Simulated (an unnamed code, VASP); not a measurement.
## Pt in VASP and in the unnamed code

The input INCAR:

```
SYSTEM = Pt
ALGO = Normal ; EDIFF = 1E-7
EDIFFG = -0.01 ; ENCUT = 570
GGA_COMPAT = .FALSE. ; IBRION = 2
ISIF = 3 ; ISMEAR = -1
LASPH = .TRUE. ; LCHARG = .FALSE.
LREAL = .FALSE. ; LWAVE = .FALSE.
NELM = 120 ; NELMIN = 4
NSW = 80 ; PREC = Accurate
SIGMA = 0.1
```

Contents of KPOINTS:

```
k-points
0
G
  11 11 6
  0 0 0
```

Contents of POSCAR:

```
Pt
1.0
    2.7606660000      0.0000000000      0.0000000000
   -1.3803330000      2.3908070000      0.0000000000
    0.0000000000      0.0000000000      4.7921340000
Pt
2
Direct
    0.6666666667      0.3333333333      0.7500000000
    0.3333333333      0.6666666667      0.2500000000
```

Input for the unnamed code:

```yaml
crystal:
  lattice:
    - [2.760666, 0.0, 0.0]
    - [-1.380333, 2.390807, 0.0]
    - [0.0, 0.0, 4.792134]
  atoms:
    - { symbol: Pt, position: [0.6666666666666666, 0.3333333333333333, 0.75] }
    - { symbol: Pt, position: [0.3333333333333333, 0.6666666666666666, 0.25] }
kpoints:
  mp_grid:
    grid: [11, 11, 6]
    shift: [0.0, 0.0, 0.0]
hamiltonian:
  xc: lda
  dispersion: none
scf:
  occupations:
    method: fermi_dirac
    width: 0.1
relax:
  f_tol: 0.01
  cell: {}
```

Alike in both runs: task relaxation of cell and atoms; functional LDA; k mesh 11 × 11 × 6; occupations fermi-dirac, width 0.1 eV; no spin polarisation.

```csv
,VASP,unnamed code
version,VASP 6.6.1,unnamed code
potentials or method,"VASP PAW LDA potentials, release 64 (Pt_sv_GW), cutoff 570 eV","plane waves, PAW"
valence electrons in the cell,36,36
```

VASP gave:

- relaxed volume (Å³/atom): 14.87
- relaxed length of the cell vector where the two differ most in proportion (Å): 4.642

Question: Which values does the unnamed code return?

Answer: Relaxed volume (Å³/atom): 14.87; relaxed length of the cell vector where the two differ most in proportion (Å): 4.643.

LDA's correlation is that of Perdew and Zunger in VASP and of Perdew and Wang (1992) in the unnamed code.

Spin-orbit coupling is off throughout.
